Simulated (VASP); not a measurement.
A run of VASP 6.6.1:

Contents of INCAR:

```
PREC     = Accurate       # precision mode
ENCUT    = 520            # plane-wave cutoff, eV
EDIFF    = 1E-6           # SCF threshold, eV
ISMEAR   = 0              # smearing method
SIGMA    = 0.1            # smearing width, eV
LREAL    = False          # projectors in reciprocal space
LASPH    = True           # aspherical terms in the spheres
NELM     = 120            # most SCF steps
ALGO     = Normal         # electronic algorithm
ISIF     = 2              # what is computed and relaxed
LWAVE    = False          # write WAVECAR
LCHARG   = False          # write CHGCAR
LDIPOL   = True         
IDIPOL   = 3            
DIPOL    = 0.5 0.5 0.500
NBANDS   = 16             # bands
GGA_COMPAT= False        
NELMDL   = -8
```

File KPOINTS:

```
Automatic mesh
0
Gamma
  6 6 1
```

POSCAR

```
GaN
1.0
    3.2753186105      0.0000000000      0.0000000000
   -1.6376593052      2.8365091221      0.0000000000
    0.0000000000      0.0000000000     28.0000000000
Ga N
1 1
Direct
    0.3333333333      0.6666666667      0.5068928571
    0.6666666667      0.3333333333      0.4931071429
```

Potentials or basis: VASP PAW LDA potentials, release 64 (Ga_d, N).

Run with:

```bash
$ cat potpaw_LDA.64/Ga_d/POTCAR potpaw_LDA.64/N/POTCAR > POTCAR
$ mpirun -np 1 vasp_std > vasp.out
```

Hardware: 1 thread of Intel Xeon 8481C (shared host).

Q: How long does it take, and how much memory?

A: Wall time 41 s on 1 thread of Intel Xeon 8481C, with other jobs on the host, peak memory 0.27 GiB. Counts: scf iterations 28, k points 7.
